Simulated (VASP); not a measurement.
Input of a VASP 6.6.1 run:

Contents of INCAR:

```
PREC = Accurate
ENCUT = 500
EDIFF = 1E-6
ISMEAR = 0
SIGMA = 0.2
LREAL = False
LASPH = True
NELM = 120
ALGO = Normal
ISIF = 2
LWAVE = False
LCHARG = False
GGA = PE
NBANDS = 28
GGA_COMPAT = False
```

Contents of KPOINTS:

```
regular mesh
0
Gamma
  6 6 4
```

POSCAR

```
Sn2Ge
1.0
    4.2083532332     -0.0000000031      0.0000000000
   -2.1041766139      3.6445408096      0.0000000000
    0.0000000000      0.0000000000      5.1662690485
Sn Ge
2 1
Direct
    0.3333333333      0.6666666667      0.2897334260
    0.6666666667      0.3333333333      0.7102665740
    0.0000000000      0.0000000000      0.0000000000
```

Potentials or basis: VASP PAW PBE potentials, release 64 (Sn_d, Ge_d).

Launch:

```bash
$ cat potpaw_PBE.64/Sn_d/POTCAR potpaw_PBE.64/Ge_d/POTCAR > POTCAR
$ mpirun -np 1 vasp_std > vasp.out
```

(1) What does it give for the pressure?

(2) What does it give for the largest force?

## Answers

(1) 0.1 GPa.

(2) 0.018 eV/Å.

Run time: the PBE single point behind this (3 atoms in its input) took 64 s of wall time on one MPI rank of Intel Xeon (Emerald Rapids). The host was shared with other jobs.
